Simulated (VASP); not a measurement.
# Tm2MgC2 (Pmmn) in VASP: relaxation of cell and atoms with PBE

Aim: the relaxation of cell and atoms of Tm2MgC2 with PBE.

All numbers are computed with VASP 6.6.1; they aren't measurements. Logs are shortened: lines on timing, memory, paths and dates and some standing lists are left out, and cuts for length are marked.

### 1 The cell of the first run

Symmetry: Pmmn, No. 59, orthorhombic system. Conventional cell: a = 3.336 Å, b = 13.625 Å, c = 3.341 Å, α = 90.00°, β = 90.00°, γ = 90.00°. Within 3.5 Å of Tm (site symmetry m) lie 5 C at 2.36 to 2.45 Å and 4 Mg at 3.19 to 3.24 Å and 8 Tm at 3.34 to 3.44 Å. Mg (site symmetry mm2) has 2 C at 2.19 Å within 2.9 Å. C (site symmetry m) has 1 Mg at 2.19 Å and 5 Tm at 2.36 to 2.45 Å within 2.9 Å.

The cell was generated, and may not be a known phase.

### 2 Relaxation of cell and atoms, PBE

INCAR

```
SYSTEM = Tm2MgC2
  ALGO = Normal
  EDIFF = 1E-7
  EDIFFG = -0.08
  ENCUT = 600
  GGA = PE
  GGA_COMPAT = .False.
  IBRION = 2
  ISIF = 3
  ISMEAR = 0
  LASPH = .True.
  LCHARG = .False.
  LMAXMIX = 6
  LREAL = .False.
  LWAVE = .False.
  NELM = 200
  NELMIN = 4
  NSW = 36
  PREC = Accurate
  SIGMA = 0.2
```

KPOINTS

```
k-points
0
Gamma
  5 2 5
  0 0 0
```

POSCAR

```
Tm2MgC2
1.0
    3.3356591700      0.0000000000      0.0000000000
    0.0000000000     13.6247423700      0.0000000000
    0.0000000000      0.0000000000      3.3408003100
Tm Mg C
4 2 4
Direct
    0.5000000000      0.8402360100      0.2582539800
    0.5000000000      0.1597639900      0.2582539800
    0.0000000000      0.6597639900      0.7417460200
    0.0000000000      0.3402360100      0.7417460200
    0.5000000000      0.5000000000      0.2273849900
    0.0000000000      0.0000000000      0.7726150100
    0.5000000000      0.3396170100      0.2423859900
    0.5000000000      0.6603829900      0.2423859900
    0.0000000000      0.1603829900      0.7576140100
    0.0000000000      0.8396170100      0.7576140100
```

Potentials or basis: VASP PAW PBE potentials, release 64 (Tm_3, Mg, C), 4f in core.

Launch:

```bash
cat potpaw_PBE.64/Tm_3/POTCAR potpaw_PBE.64/Mg/POTCAR potpaw_PBE.64/C/POTCAR > POTCAR
mpirun -np 1 vasp_std > vasp.out
```

OUTCAR:

```text
SYSTEM = Tm2MgC2
   EDIFF = 1E-7
   EDIFFG = -0.08
   ENCUT = 600
   GGA = PE
   IBRION = 2
   ISIF = 3
   ISMEAR = 0
   LASPH = .True.
   LREAL = .False.
   NELM = 200
   NELMIN = 4
   NSW = 36
   PREC = Accurate

 ion  position               nearest neighbor table
   1  0.500  0.840  0.258-  10 2.36  10 2.36  10 2.36  10 2.36   8 2.45   6 3.19   6 3.19   6 3.24
                             6 3.24   3 3.38   3 3.38   3 3.44   3 3.44
   2  0.500  0.160  0.258-   9 2.36   9 2.36   9 2.36   9 2.36   7 2.45   6 3.19   6 3.19   6 3.24
                             6 3.24   4 3.38   4 3.38   4 3.44   4 3.44
   3  0.000  0.660  0.742-   8 2.36   8 2.36   8 2.36   8 2.36  10 2.45   5 3.19   5 3.19   5 3.24
                             5 3.24   1 3.38   1 3.38   1 3.44   1 3.44
   4  0.000  0.340  0.742-   7 2.36   7 2.36   7 2.36   7 2.36   9 2.45   5 3.19   5 3.19   5 3.24
                             5 3.24   2 3.38   2 3.38   2 3.44   2 3.44
   5  0.500  0.500  0.227-   7 2.19   8 2.19   3 3.19   4 3.19   3 3.19   4 3.19   3 3.24   4 3.24
                             3 3.24   4 3.24
   6  0.000  0.000  0.773-   9 2.19  10 2.19   1 3.19   2 3.19   1 3.19   2 3.19   1 3.24   2 3.24
                             1 3.24   2 3.24
   7  0.500  0.340  0.242-   5 2.19   4 2.36   4 2.36   4 2.36   4 2.36   2 2.45
   8  0.500  0.660  0.242-   5 2.19   3 2.36   3 2.36   3 2.36   3 2.36   1 2.45
   9  0.000  0.160  0.758-   6 2.19   2 2.36   2 2.36   2 2.36   2 2.36   4 2.45
  10  0.000  0.840  0.758-   6 2.19   1 2.36   1 2.36   1 2.36   1 2.36   3 2.45

  LATTYP: Found a simple orthorhombic cell.
 ALAT       =     3.3356591700
 B/A-ratio  =     1.0015412666
 C/A-ratio  =     4.0845726963

  Lattice vectors:

 A1 = (  -3.3356591700,   0.0000000000,   0.0000000000)
 A2 = (   0.0000000000,   0.0000000000,   3.3408003100)
 A3 = (   0.0000000000,  13.6247423700,   0.0000000000)

Analysis of symmetry for initial positions (statically):
=====================================================================
 Subroutine PRICEL returns:
 Original cell was already a primitive cell.

 Routine SETGRP: Setting up the symmetry group for a
 simple orthorhombic supercell.

 Subroutine GETGRP returns: Found  8 space group operations
 (whereof  4 operations were pure point group operations)
 out of a pool of  8 trial point group operations.

The static configuration has the point symmetry C_2v.
 The point group associated with its full space group is D_2h.

Analysis of symmetry for dynamics (positions and initial velocities):
=====================================================================
 Subroutine PRICEL returns:
 Original cell was already a primitive cell.

 Routine SETGRP: Setting up the symmetry group for a
 simple orthorhombic supercell.

 Subroutine GETGRP returns: Found  8 space group operations
 (whereof  4 operations were pure point group operations)
 out of a pool of  8 trial point group operations.

The dynamic configuration has the point symmetry C_2v.
 The point group associated with its full space group is D_2h.

 Subroutine INISYM returns: Found  8 space group operations
 (whereof  4 operations are pure point group operations),
 and found     1 'primitive' translations

----------------------------------------------------------------------------------------

                                     Primitive cell

  volume of cell :     151.8310

  direct lattice vectors                    reciprocal lattice vectors
     3.335659170  0.000000000  0.000000000     0.299790821  0.000000000  0.000000000
     0.000000000 13.624742370  0.000000000     0.000000000  0.073395883  0.000000000
     0.000000000  0.000000000  3.340800310     0.000000000  0.000000000  0.299329474

  length of vectors
     3.335659170 13.624742370  3.340800310     0.299790821  0.073395883  0.299329474

  position of ions in fractional coordinates (direct lattice)
     0.500000000  0.840236010  0.258253980
     0.500000000  0.159763990  0.258253980
     0.000000000  0.659763990  0.741746020
     0.000000000  0.340236010  0.741746020
     0.500000000  0.500000000  0.227384990
     0.000000000  0.000000000  0.772615010
     0.500000000  0.339617010  0.242385990
     0.500000000  0.660382990  0.242385990
     0.000000000  0.160382990  0.757614010
     0.000000000  0.839617010  0.757614010

  ion indices of the primitive-cell ions
   primitive index   ion index
                 1           1
                 2           2
                 3           3
                 4           4
                 5           5
                 6           6
                 7           7
                 8           8
                 9           9
                10          10

----------------------------------------------------------------------------------------

 KPOINTS: k-points

Automatic generation of k-mesh.
 Grid dimensions read from file:
 generate k-points for:    5    2    5

 Generating k-lattice:

  Cartesian coordinates                     Fractional coordinates (reciprocal lattice)
     0.059958164  0.000000000  0.000000000     0.200000000  0.000000000  0.000000000
     0.000000000  0.036697942  0.000000000     0.000000000  0.500000000  0.000000000
     0.000000000  0.000000000  0.059865895     0.000000000  0.000000000  0.200000000

  Length of vectors
     0.059958164  0.036697942  0.059865895

  Shift w.r.t. Gamma in fractional coordinates (k-lattice)
     0.000000000  0.000000000  0.000000000

 Subroutine IBZKPT returns following result:
 ===========================================

 Found     18 irreducible k-points:

 Following reciprocal coordinates:
            Coordinates               Weight
  0.000000  0.000000  0.000000      1.000000
  0.200000  0.000000  0.000000      2.000000
  0.400000  0.000000  0.000000      2.000000
  0.000000  0.500000  0.000000      1.000000
  0.200000  0.500000  0.000000      2.000000
  0.400000  0.500000  0.000000      2.000000
[... 10 lines left out ...]
  0.200000  0.500000  0.400000      4.000000
  0.400000  0.500000  0.400000      4.000000
   k-points           NKPTS =     18   k-points in BZ     NKDIM =     18   number of bands    NBANDS=     34
   number of dos      NEDOS =    301   number of ions     NIONS =     10
   total plane-waves  NPLWV =  87808
   dimension x,y,z NGX =    28 NGY =  112 NGZ =   28
   dimension x,y,z NGXF=    56 NGYF=  224 NGZF=   56
   ions per type =               4   2   4
   NGX,Y,Z   is equivalent  to a cutoff of  13.95, 13.67, 13.93 a.u.
   NGXF,Y,Z  is equivalent  to a cutoff of  27.91, 27.33, 27.87 a.u.
 SYSTEM =  Tm2MgC2
   PREC   = accura    normal or accurate (medium, high low for compatibility)
   ISTART =      0    job   : 0-new  1-cont  2-samecut
   ICHARG =      2    charge: 1-file 2-atom 10-const
   ISPIN  =      1    spin polarized calculation?
   LNONCOLLINEAR =      F non collinear calculations
   LSORBIT =      F    spin-orbit coupling
   LASPH  =      T    aspherical Exc in radial PAW
   ENCUT  =  600.0 eV  44.10 Ry    6.64 a.u.   6.66 27.21  6.67*2*pi/ulx,y,z
   NELM   =    200;   NELMIN=  4; NELMDL= -5     # of ELM steps
   EDIFF  = 0.1E-06   stopping-criterion for ELM
   LREAL  =      F    real-space projection
   EDIFFG = -.8E-01   stopping-criterion for IOM
   NSW    =     36    number of steps for IOM
   IBRION =      2    ionic relax: 0-MD 1-quasi-New 2-CG
   NFREE  =      1    steps in history (QN), initial steepest desc. (CG)
   ISIF   =      3    stress and relaxation
   ISYM   =      2    0-nonsym 1-usesym 2-fastsym
   POTIM  = 0.5000    time-step for ionic-motion
   TEBEG  =    0.0;   TEEND  =   0.0 temperature during run
   PSTRESS=    0.0 pullay stress
   NELECT =      56.0000    total number of electrons
   NUPDOWN=      -1.0000    fix difference up-down
   EMIN   =  10.00;   EMAX   =-10.00  energy-range for DOS
   EFERMI =   0.00;   METHOD = LEGACY
   ISMEAR =     0;   SIGMA  =   0.20  broadening in eV -4-tet -1-fermi 0-gaus
   EFERMI_NEDOS =   21; number of points for ismear=-14 and -15
   IALGO  =     38    algorithm
   IMIX   =      4    mixing-type and parameters
     AMIX     =   0.40;   BMIX     =  1.00
     AMIX_MAG =   1.60;   BMIX_MAG =  1.00
  volume/ion in A,a.u.               =      15.18       102.46
  Fermi-wavevector in a.u.,A,eV,Ry     =   1.174043  2.218620 18.753958  1.378377
  Thomas-Fermi vector in A             =   2.310446
   LORBIT       =      0    0 simple, 1 ext, 2 COOP (PROOUT), +10 PAW based schemes
   GGA     = PE    functional components
   LHFCALC =     F    Hartree Fock is set to
   AEXX    =    0.0000 exact exchange contribution
   IVDW    =     0    specifies the selected vdW correction
   LEPSILON=     F    determine dielectric tensor
   LRPA    =     F    only Hartree local field effects (RPA)
 conjugate gradient relaxation of ions
 non-spin polarized calculation
 Gauss-broadening in eV      SIGMA  =   0.20
  energy-cutoff  :      600.00
  volume of cell :      151.83
 maximum number of plane-waves:      5094
 NGX is ok and might be reduce to    28
   NGX = 13   NGY = 55   NGZ = 13

--------------------------------------- Ionic step        1  -------------------------------------------

 number of electron      56.0000001 magnetization

 Free energy of the ion-electron system (eV)
  ---------------------------------------------------
  ext. energy  EPLUGINS =         0.00000000
  ---------------------------------------------------
  free energy    TOTEN  =       -57.97066111 eV

  energy without entropy =      -57.78869319  energy(sigma->0) =      -57.87967715

------------------------ aborting loop because EDIFF is reached ----------------------------------------

  FORCE on cell =-STRESS in cart. coord.  units (eV):
  Direction    XX          YY          ZZ          XY          YZ          ZX
  --------------------------------------------------------------------------------------
  -------------------------------------------------------------------------------------
  Total       20.6107636      5.5447977     20.5018205      0.0000000      0.0000000      0.0000000
  in kB      217.4924466     58.5107686    216.3428385      0.0000000      0.0000000      0.0000000
  external PRESSURE =     164.1153512 kB  Pullay stress =       0.0000000 kB
[... 29 lines left out ...]
  energy  without entropy=      -57.7886931876  energy(sigma->0) =      -57.87967715

--------------------------------------- Ionic step        2  -------------------------------------------

 number of electron      55.9999997 magnetization

 E-fermi :   2.6547     XC(G=0):  -9.9571

 val. band max:        2.6478249684   @ k =   0.2000   0.0000   0.0000
 cond. band min:       2.6554733793   @ k =   0.2000   0.0000   0.0000
 fundamental gap:      0.0076484109
 Fermi energy:         2.6547328400

 k-point     1 :       0.0000    0.0000    0.0000
  band No.  band energies     occupation
      1     -21.9020      2.00000
      2     -21.8903      2.00000
      3     -21.7039      2.00000
      4     -21.6913      2.00000
      5     -21.5065      2.00000
      6     -21.5063      2.00000
[... 916 lines left out ...]
  energy  without entropy=      -59.1125607330  energy(sigma->0) =      -59.18199172

--------------------------------------- Ionic step        8  -------------------------------------------

 number of electron      55.9999999 magnetization

 Free energy of the ion-electron system (eV)
  ---------------------------------------------------
  ext. energy  EPLUGINS =         0.00000000
  ---------------------------------------------------
  free energy    TOTEN  =       -59.25332209 eV

  energy without entropy =      -59.11387490  energy(sigma->0) =      -59.18359849

 E-fermi :   3.1138     XC(G=0): -10.3040

 val. band max:        3.0950890860   @ k =   0.2000   0.0000   0.2000
 cond. band min:       3.1760955588   @ k =   0.4000   0.0000   0.4000
 fundamental gap:      0.0810064728
 Fermi energy:         3.1137605494

 k-point     1 :       0.0000    0.0000    0.0000
  band No.  band energies     occupation
      1     -21.1145      2.00000
      2     -21.1035      2.00000
      3     -20.7926      2.00000
      4     -20.7802      2.00000
      5     -20.6172      2.00000
      6     -20.6166      2.00000
[... 692 lines left out ...]
  FREE ENERGIE OF THE ION-ELECTRON SYSTEM (eV)
  ---------------------------------------------------
  free  energy   TOTEN  =       -59.2533220858 eV

  energy  without entropy=      -59.1138748964  energy(sigma->0) =      -59.18359849

 reached required accuracy - stopping structural energy minimisation
```

Wall time 16 min (1 thread of AMD EPYC 7R43 (Zen 3), shared host); peak memory 0.31 GiB.

What came out:

| Item | Value |
| --- | --- |
| Free energy | -59.2533 eV |
| Relaxed volume | 17.22 Å³/atom |
| Relaxed cell | a = 3.539 Å, b = 13.763 Å, c = 3.536 Å, α = 90.00°, β = 90.00°, γ = 90.00° |
| Space group after relaxing (to 0.1 Å) | Pmmn (No. 59) |
| Energy gained by relaxing | 128.3 meV/atom |
| Ionic steps | 8 |
| Pressure after relaxing | 0.2 GPa |
| Largest force after relaxing | 0.079 eV/Å |
| Band gap on the k mesh | zero (bands 28 and 29 overlap by 0.94 eV) |

Forces in eV/Å, atoms in the order of the input:
```
Tm   0.000  0.046 -0.030
Tm   0.000 -0.046 -0.030
Tm   0.000 -0.046  0.030
Tm   0.000  0.046  0.030
Mg   0.000  0.000  0.079
Mg   0.000  0.000 -0.079
C    0.000  0.001  0.035
C    0.000 -0.001  0.035
C    0.000 -0.001 -0.035
C    0.000  0.001 -0.035
```

Stress tensor (GPa, compression positive):
```
0.29 0.00 0.00
0.00 0.12 0.00
0.00 0.00 0.31
```

Step by step:
| step | energy change (eV) | largest force (eV/Å) | pressure (GPa) | volume (Å³) |
| --- | --- | --- | --- | --- |
| 1 | 0.0000 | 0.4243 | 16.41 | 151.83 |
| 2 | -0.6515 | 0.9649 | -8.79 | 188.34 |
| 3 | -1.1352 | 0.7625 | -1.05 | 172.28 |
| 4 | -1.2441 | 0.3565 | -0.03 | 171.40 |
| 5 | -1.2561 | 0.1580 | 0.53 | 170.99 |
| 6 | -1.2762 | 0.0942 | 0.02 | 172.21 |
| 7 | -1.2808 | 0.0862 | -0.35 | 173.13 |
| 8 | -1.2827 | 0.0788 | 0.24 | 172.21 |

Final structure:
```
Tm Mg C
1.0
     3.53879    0.00000    0.00000
     0.00000   13.76258    0.00000
     0.00000    0.00000    3.53590
Tm Mg C
4 2 4
Direct
  0.50000 0.83384 0.25463
  0.50000 0.16616 0.25463
  0.00000 0.66616 0.74537
  0.00000 0.33384 0.74537
  0.50000 0.50000 0.23588
  0.00000 0.00000 0.76412
  0.50000 0.34255 0.24479
  0.50000 0.65745 0.24479
  0.00000 0.15745 0.75521
  0.00000 0.84255 0.75521
```

Levels at points of the mesh, in eV from the Fermi level:
```tsv
k point	band 25	band 26	band 27	band 28	band 29	band 30	band 31	band 32
(0.00, 0.00, 0.00)	0.71	0.73	0.74	0.75	0.76	0.87	0.87	1.80
(0.00, 0.50, 0.00)	0.71	0.71	0.72	0.72	0.81	0.81	0.82	0.82
```

Caveat: the k points lie up to 0.36 Å⁻¹ apart in the final cell, too coarse for converged energies and pressures of a metal; spin-orbit coupling is left out, which moves the levels of the heavy elements; the 4f electrons are frozen in the core, so they carry no moment and show no levels; the relaxation stopped at a loose force limit of 0.08 eV/Å, so its end isn't a converged minimum.

The gap in the log of VASP goes by the Fermi energy; the results here count the filled bands.